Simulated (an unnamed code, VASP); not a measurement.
# SiO2 in VASP and in the unnamed code

Contents of POSCAR:

```
SiO2
1.0
    5.0668983585      0.0000000000      0.0000000000
   -2.5334491792      4.3880626968      0.0000000000
    0.0000000000      0.0000000000      5.5777397258
Si O
3 6
Direct
    0.0000000000      0.4905826532      0.3333333333
    0.5094173468      0.5094173468      0.0000000000
    0.4905826532      0.0000000000      0.6666666667
    0.1901325351      0.7711598222      0.5154606959
    0.5810272871      0.8098674649      0.8487940293
    0.2288401778      0.4189727129      0.1821273626
    0.4189727129      0.2288401778      0.8178726374
    0.8098674649      0.5810272871      0.1512059707
    0.7711598222      0.1901325351      0.4845393041
```

The input INCAR.step1:

```
ALGO = Normal ; EDIFF = 1E-5
ENCUT = 660 ; GGA = PE
GGA_COMPAT = F ; ISMEAR = 0
LASPH = T ; LCHARG = F
LREAL = F ; LWAVE = T
NBANDS = 34 ; NELM = 120
PREC = Accurate ; SIGMA = 0.01
```

File INCAR.step2:

```
ALGO = Normal ; EDIFF = 1E-6
ENCUT = 660 ; GGA_COMPAT = F
ISIF = 2 ; ISMEAR = 0
ISTART = 1 ; LASPH = T
LCHARG = T ; LELF = T
LMIXTAU = T ; LREAL = F
LVHAR = T ; LWAVE = F
METAGGA = R2SCAN ; NBANDS = 34
NELM = 120 ; PREC = Accurate
SIGMA = 0.01
```

Contents of KPOINTS:

```
k-points
0
Gamma
  6 6 6
```

Input for the unnamed code:

```yaml
crystal:
  lattice:
    - [5.0668983585, 0.0, 0.0]
    - [-2.5334491792, 4.3880626968, 0.0]
    - [0.0, 0.0, 5.5777397258]
  atoms:
    - { symbol: Si, position: [0.0, 0.4905826532, 0.3333333333] }
    - { symbol: Si, position: [0.5094173468, 0.5094173468, 0.0] }
    - { symbol: Si, position: [0.4905826532, 0.0, 0.6666666667] }
    - { symbol: O, position: [0.1901325351, 0.7711598222, 0.5154606959] }
    - { symbol: O, position: [0.5810272871, 0.8098674649, 0.8487940293] }
    - { symbol: O, position: [0.2288401778, 0.4189727129, 0.1821273626] }
    - { symbol: O, position: [0.4189727129, 0.2288401778, 0.8178726374] }
    - { symbol: O, position: [0.8098674649, 0.5810272871, 0.1512059707] }
    - { symbol: O, position: [0.7711598222, 0.1901325351, 0.4845393041] }
kpoints:
  mp_grid: { grid: [6, 6, 6] }
  band_path:
    path:
      - [0.0, 0.0, 0.0]
      - [0.5, 0.0, 0.0]
      - [0.3333333333, 0.3333333333, 0.0]
      - [0.0, 0.0, 0.5]
      - [0.5, 0.0, 0.5]
      - [0.3333333333, 0.3333333333, 0.5]
      - [0.0, 0.0, 0.05]
      - [0.0, 0.0, 0.40625]
    npoints: 1
hamiltonian:
  xc: r2scan
scf:
  occupations: { method: fixed }
  n_extra_bands: 6
output:
  forces: true
  stress: true
  eigenvalues: true
  write_density: true
  write_potential: true
  elf: true
  volumetric_format: npy
```

Change from the starting cell: hydrostatic strain +3.0%.

Alike in both runs: task single point; functional r2SCAN; k mesh 6 × 6 × 6; no spin polarisation.

```csv
,VASP,unnamed code
version,VASP 6.6.1,unnamed code
potentials or method,"VASP PAW PBE potentials, release 64 (Si, O)","plane waves, PAW"
plane-wave cutoff (eV),660,500
occupations,"gaussian, width 0.01 eV",fixed
valence electrons in the cell,48,48
```

The unnamed code gave:

- gap on the k mesh at the Fermi level (eV): 6.26
- pressure (GPa): -2.5
- traceless stress, the component that is largest in VASP (GPa): -0.36
- rms of the force components (eV/Å): 0.003

What did VASP give for the same quantities?

gap on the k mesh at the Fermi level (eV): 6.26; pressure (GPa): -2.7; traceless stress, the component that is largest in VASP (GPa): -0.33; rms of the force components (eV/Å): 0.006.

VASP's potentials were made for PBE, not for r2SCAN. Atom by atom the forces differ by 0.008 eV/Å (rms over components).

How long it took:

|  | VASP | unnamed code |
| --- | --- | --- |
| wall time | not given | 12 s |
| run on | 1 core | 2 threads |
| processor | virtual AMD Turin | AMD EPYC 7R13 (Zen 3) |
| launch command | `mpirun -np 1 vasp_std > vasp.out` | `dft run input.yaml --threads 2 --pin off --max-ram 29491MiB --backend cpu --events-out ev --progress --plain --runs-dir out` |

Each time is that of a single run on a shared host, so it is rough. A time includes anything else that the run computed. The unnamed code was a development build. These times show the scale of the cost.
